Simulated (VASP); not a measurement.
## HfO2: relaxation of shape and atoms at fixed volume with r2SCAN

HfO2:

```
CELL_PARAMETERS angstrom
3.61224 0.00000 0.00000
0.00000 3.61224 0.00000
0.00000 0.00000 5.25419
ATOMIC_POSITIONS crystal
Hf 0.50000 0.50000 0.50000
Hf 0.00000 0.00000 0.00000
O 0.00000 0.50000 0.69616
O 0.50000 0.00000 0.80384
O 0.50000 0.00000 0.30384
O 0.00000 0.50000 0.19616
```

* Program: VASP 6.6.1
* Task: relaxation of shape and atoms at fixed volume
* Functional: r2SCAN
* Potentials or basis: VASP PAW PBE potentials, release 64 (Hf_pv, O)
* Cutoff: 600 eV
* k mesh: 6 × 6 × 6
* Occupations: gaussian, width 0.02 eV
* Spin: no spin polarisation
* Dipole correction: no
* Further INCAR settings: ALGO = Normal; EDIFF = 1e-06; IBRION = 2; EDIFFG = -0.01; NSW = 50; ISIF = 4

```yaml
Energy_gained_by_relaxing: 4.2 meV/atom
Ionic_steps: 6
Pressure_after_relaxing: -7.8 GPa
Largest_force_after_relaxing: 0.009 eV/Å
Band_gap_on_the_k_mesh: 5.30 eV (least direct gap 5.36 eV)
```

Forces in eV/Å, atoms in the order of the input:
```
Hf   0.000  0.000  0.000
Hf   0.000  0.000  0.000
O    0.000  0.000  0.009
O    0.000  0.000 -0.009
O    0.000  0.000 -0.009
O    0.000  0.000  0.009
```

Stress tensor (GPa, compression positive):
```
-7.73  0.00  0.00
 0.00 -7.73  0.00
 0.00  0.00 -7.91
```

The path:
| step | energy change (eV) | largest force (eV/Å) | pressure (GPa) | volume (Å³) |
| --- | --- | --- | --- | --- |
| 1 | 0.0000 | 0.2256 | -10.87 | 68.56 |
| 2 | -0.0100 | 0.1881 | -10.22 | 68.56 |
| 3 | -0.0230 | 0.0811 | -8.48 | 68.56 |
| 4 | -0.0235 | 0.0489 | -8.01 | 68.56 |
| 5 | -0.0241 | 0.0545 | -7.61 | 68.56 |
| 6 | -0.0252 | 0.0089 | -7.79 | 68.56 |

Final structure:
```
CELL_PARAMETERS angstrom
3.59726 0.00000 0.00000
0.00000 3.59726 0.00000
0.00000 0.00000 5.29805
ATOMIC_POSITIONS crystal
Hf 0.50000 0.50000 0.50000
Hf 0.00000 0.00000 0.00000
O 0.00000 0.50000 0.68676
O 0.50000 0.00000 0.81324
O 0.50000 0.00000 0.31324
O 0.00000 0.50000 0.18676
```

Levels at points of the mesh, in eV from the valence-band top:
| k point | band 20 | band 21 | band 22 | band 23 | band 24 | band 25 |
| --- | --- | --- | --- | --- | --- | --- |
| (0.00, 0.00, 0.00) | -0.18 | -0.06 | -0.06 | 5.30 | 5.31 | 6.55 |
| (0.50, 0.00, 0.00) | -1.38 | -0.15 | -0.15 | 5.60 | 5.60 | 6.63 |
| (0.50, 0.50, 0.00) | -0.83 | -0.67 | -0.67 | 6.34 | 6.34 | 6.72 |
| (0.00, 0.00, 0.50) | -0.80 | 0.00 | 0.00 | 5.87 | 5.87 | 6.29 |
| (0.50, 0.00, 0.50) | -1.43 | -0.84 | -0.84 | 5.69 | 5.69 | 6.20 |
| (0.50, 0.50, 0.50) | -1.59 | -0.16 | -0.16 | 6.35 | 6.35 | 7.00 |

It took 26 min on 1 thread of Intel(R) Xeon(R) Platinum 8259CL CPU @ 2.50GHz (Skylake/Cascade Lake) (shared host), peak memory 0.25 GiB.

Caveat: the PAW data sets were made with another functional, which shifts forces and pressure a little; spin-orbit coupling is left out, which moves the levels of the heavy elements. A k mesh can miss the band edges.
